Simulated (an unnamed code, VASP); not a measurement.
**Two plane-wave programs on ZnO**

INCAR

```
PREC = Accurate ; ENCUT = 600
EDIFF = 1E-6 ; ISMEAR = 0
SIGMA = 0.02 ; LREAL = False
LASPH = True ; NELM = 80
ALGO = Normal ; ISIF = 3
LWAVE = False ; LCHARG = False
GGA = PE ; IBRION = 2
NSW = 100 ; EDIFFG = -0.01
```

The input KPOINTS:

```
regular mesh
0
Gamma
  8 8 8
```

File POSCAR:

```
ZnO
1.0
    4.0416598477      0.0000000000      0.0000000000
    0.0000000000      4.0416598477      0.0000000000
    0.0000000000      0.0000000000      3.4539712180
Zn O
1 1
Direct
    0.0000000000      0.0000000000      0.0000000000
    0.0000000000      0.0000000000      0.5000000000
```

Input for the unnamed code:

```yaml
crystal:
  lattice:
    - [4.0416598477, 0.0, 0.0]
    - [0.0, 4.0416598477, 0.0]
    - [0.0, 0.0, 3.453971218]
  atoms:
    - { symbol: Zn, position: [0.0, 0.0, 0.0] }
    - { symbol: O, position: [0.0, 0.0, 0.5] }
basis:
  ecutwfc: 420
kpoints:
  mp_grid: { grid: [8, 8, 8] }
hamiltonian:
  xc: pbe
scf:
  occupations: { method: gaussian, width: 0.02 }
output:
  forces: true
  stress: true
  eigenvalues: true
relax:
  adjacent_minimum: "off"
  f_tol: 0.01
  max_steps: 80
  cell: { stress_tol: 0.05 }
```

Alike in both runs: task relaxation of cell and atoms; functional PBE; k mesh 8 × 8 × 8; occupations gaussian, width 0.02 eV; no spin polarisation.

|  | VASP | unnamed code |
| --- | --- | --- |
| version | VASP 6.6.1 | unnamed code |
| potentials or method | VASP PAW PBE potentials, release 64 (Zn, O), cutoff 600 eV | scalar-relativistic, plane waves, PAW |
| valence electrons in the cell | 18 | 18 |

The unnamed code gave:

| Property | Result |
| --- | --- |
| gap on the k mesh at the Fermi level, each at its own relaxed structure (eV) | 1.85 |
| relaxed volume (Å³/atom) | 38.39 |
| relaxed cell length with the largest relative difference (Å) | 4.711 |

Question: Which values does VASP return?

Answer: gap on the k mesh at the Fermi level, each at its own relaxed structure (eV): 1.68; relaxed volume (Å³/atom): 35.29; relaxed cell length with the largest relative difference (Å): 4.508.

One of these differences is far larger than is usual between the two programs; its cause wasn't traced.

Noted on VASP's run: the volume moved by over 15 %.

How long it took:

|  | unnamed code | VASP |
| --- | --- | --- |
| wall time | 247 s | not given |
| run on | 1 thread | 1 core |
| processor | Intel Xeon at 2.5 GHz (Skylake/Cascade Lake) | AMD EPYC 9R45 (Zen 5) |
| launch command | `dft run input.yaml --threads 1 --pin off --max-ram 2560MiB --backend cpu --events-out ev --progress --plain --runs-dir out` | `mpirun -np 1 vasp_std > vasp.out` |

Each time is that of a single run on a shared host, so it is rough. The unnamed code's time covers its whole relaxation, of 22 steps. The unnamed code was a development build. These times show the scale of the cost.
